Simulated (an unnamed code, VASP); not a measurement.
# One calculation of CdSe, two programs

File INCAR:

```
PREC = Accurate
ENCUT = 520
EDIFF = 1E-6
ISMEAR = -1
SIGMA = 0.02
LREAL = F
LASPH = T
NELM = 60
ALGO = Normal
ISIF = 2
LWAVE = F
LCHARG = T
GGA = PE
LELF = T
LVHAR = T
NBANDS = 26
```

File KPOINTS:

```
Automatic mesh
0
Gamma
  6 6 4
```

The input POSCAR:

```
CdSe
1.0
    3.9801848079      0.0000000000      0.0000000000
   -1.9900924039      3.4469411554      0.0000000000
    0.0000000000      0.0000000000      6.5604133278
Cd Se
2 2
Direct
    0.0000000000      0.0000000000      0.0000000000
    0.0000000000      0.0000000000      0.5000000000
    0.3333333333      0.6666666667      0.2500000000
    0.6666666667      0.3333333333      0.7500000000
```

Input for the unnamed code:

```yaml
crystal:
  lattice:
    - [3.9801848079, 0.0, 0.0]
    - [-1.9900924039, 3.4469411554, 0.0]
    - [0.0, 0.0, 6.5604133278]
  atoms:
    - { symbol: Cd, position: [0.0, 0.0, 0.0] }
    - { symbol: Cd, position: [0.0, 0.0, 0.5] }
    - { symbol: Se, position: [0.3333333333, 0.6666666667, 0.25] }
    - { symbol: Se, position: [0.6666666667, 0.3333333333, 0.75] }
kpoints:
  mp_grid: { grid: [6, 6, 4] }
hamiltonian:
  xc: pbe
scf:
  occupations: { method: fermi_dirac, width: 0.02 }
  n_extra_bands: 5
output:
  forces: true
  stress: true
  eigenvalues: true
```

Alike in both runs: task single point; functional PBE; k mesh 6 × 6 × 4; occupations fermi-dirac, width 0.02 eV; no spin polarisation.

```csv
,VASP,unnamed code
version,VASP 6.6.1,unnamed code
potentials or method,"VASP PAW PBE potentials, release 64 (Cd, Se)","plane waves, PAW"
plane-wave cutoff (eV),520,420
valence electrons in the cell,36,72
```

The unnamed code gave:

```
pressure (GPa)                                                : 4.4
traceless stress, the component that is largest in VASP (GPa) : 0.21
```

**Question.** Estimate VASP's values.

**Answer.** Pressure (GPa): 4.8; traceless stress, the component that is largest in VASP (GPa): 0.21.

The functional is the same, so the differences come from potentials, cutoffs and numerics. VASP's potentials hold 36 valence electrons a cell and the unnamed code's 72, so a difference there can come from the potentials and not from the codes.

Run times:

- unnamed code: 1.6 s of wall time on 2 threads of an Arm Neoverse V2, started by `dft run input.yaml --threads 2 --pin off --max-ram 2764MiB --backend cpu --events-out ev --progress --plain --runs-dir out`.

Each run was timed once on a host shared with other jobs, which can slow it. A time includes anything else that the run computed. The unnamed code was a development build.
